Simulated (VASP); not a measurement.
Set up this calculation in VASP 6.6.1, as the native input.

```yaml
Task: single point
Functional: PBE
Potentials_or_basis: VASP PAW PBE potentials, release 64 (Ta_pv, Te)
Cutoff: 500 eV
k_mesh: 4 × 4 × 4
Occupations: gaussian, width 0.1 eV
Spin: no spin polarisation
Dipole_correction: no
Further_INCAR_settings: ALGO = Normal; EDIFF = 1e-06; NBANDS = 25
```

The structure of TaTe lies in POSCAR:

```
TaTe
1.0
    4.8296795196      0.0000000000      0.0000000000
    0.0000000000      4.8296795196      0.0000000000
    0.0000000000      0.0000000000      3.4311701877
Ta Te
2 2
Direct
    0.0000000000      0.5000000000      0.5168308391
    0.5000000000      0.0000000000      0.4831691609
    0.0000000000      0.0000000000      0.0000000000
    0.5000000000      0.5000000000      0.0000000000
```

These files were run (other wordings do the same):

INCAR

```
SYSTEM = TaTe
PREC = Accurate
ENCUT = 500
EDIFF = 1E-6
ISMEAR = 0
SIGMA = 0.1
LREAL = .FALSE.
LASPH = .TRUE.
NELM = 120
ALGO = Normal
ISIF = 2
LWAVE = .FALSE.
LCHARG = .TRUE.
GGA = PE
LELF = .TRUE.
LVHAR = .TRUE.
NBANDS = 25
GGA_COMPAT = .FALSE.
```

KPOINTS

```
Automatic mesh
0
G
  4 4 4
  0 0 0
```

Potentials or basis: VASP PAW PBE potentials, release 64 (Ta_pv, Te).

Launch:

```bash
$ cat potpaw_PBE.64/Ta_pv/POTCAR potpaw_PBE.64/Te/POTCAR > POTCAR
$ mpirun -np 1 vasp_std > vasp.out
```

Results of the run:

```yaml
Pressure: 0.1 GPa
Band_gap_on_the_k_mesh: zero (bands 17 and 18 overlap by 2.43 eV)
```

Caveat: the k points lie up to 0.46 Å⁻¹ apart, too coarse for converged energies and pressures of a metal; spin-orbit coupling is left out, which moves the levels of the heavy elements.

It took 30 s on 1 thread of Intel(R) Xeon(R) Processor (Emerald Rapids), with other jobs on the host, peak memory 0.19 GiB.
